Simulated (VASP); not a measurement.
Write the native input for VASP 6.6.1 that does the following.

```yaml
Task: single point
Functional: PBEsol
Potentials_or_basis: VASP PAW PBE potentials, release 64 (Mg, F)
Cutoff: 600 eV
k_mesh: 6 × 6 × 6
Occupations: gaussian, width 0.1 eV
Spin: no spin polarisation
Dipole_correction: no
Further_INCAR_settings: ALGO = Normal; EDIFF = 1e-06; NBANDS = 15
```

The structure of MgF2 lies in POSCAR:

```
MgF2
1.0
    0.0000000000      2.9216737146      2.9216737146
    2.9216737146      0.0000000000      2.9216737146
    2.9216737146      2.9216737146      0.0000000000
Mg F
1 2
Direct
    0.0000000000      0.0000000000      0.0000000000
    0.2500000000      0.2500000000      0.2500000000
    0.7500000000      0.7500000000      0.7500000000
```

This cell differs from its parent crystal: Hg replaced by Mg, lengths x 1.022, strained.

The input as run:

INCAR

```
SYSTEM = MgF2
PREC = Accurate
ENCUT = 600
EDIFF = 1E-6
ISMEAR = 0
SIGMA = 0.1
LREAL = .False.
LASPH = .True.
NELM = 120
ALGO = Normal
ISIF = 2
LWAVE = .False.
LCHARG = .False.
GGA = PS
NBANDS = 15
GGA_COMPAT = .False.
```

KPOINTS

```
regular mesh
0
Gamma
  6 6 6
  0 0 0
```

Potentials or basis: VASP PAW PBE potentials, release 64 (Mg, F).

Launch:

```sh
$ cat potpaw_PBE.64/Mg/POTCAR potpaw_PBE.64/F/POTCAR > POTCAR
$ mpirun -np 1 vasp_std > vasp.out
```

It gave:

| Quantity | Value |
| --- | --- |
| Pressure | -19.9 GPa |
| Band gap on the k mesh | 3.59 eV (least direct gap 3.93 eV) |

Caveat: the cell differs from its parent crystal (Hg replaced by Mg, lengths x 1.022, strained); the cell stands under tension; the PAW data sets were made with another functional, which shifts forces and pressure a little.

It took 23 s on 1 thread of Intel Xeon 8259CL (shared host), peak memory 0.2 GiB.
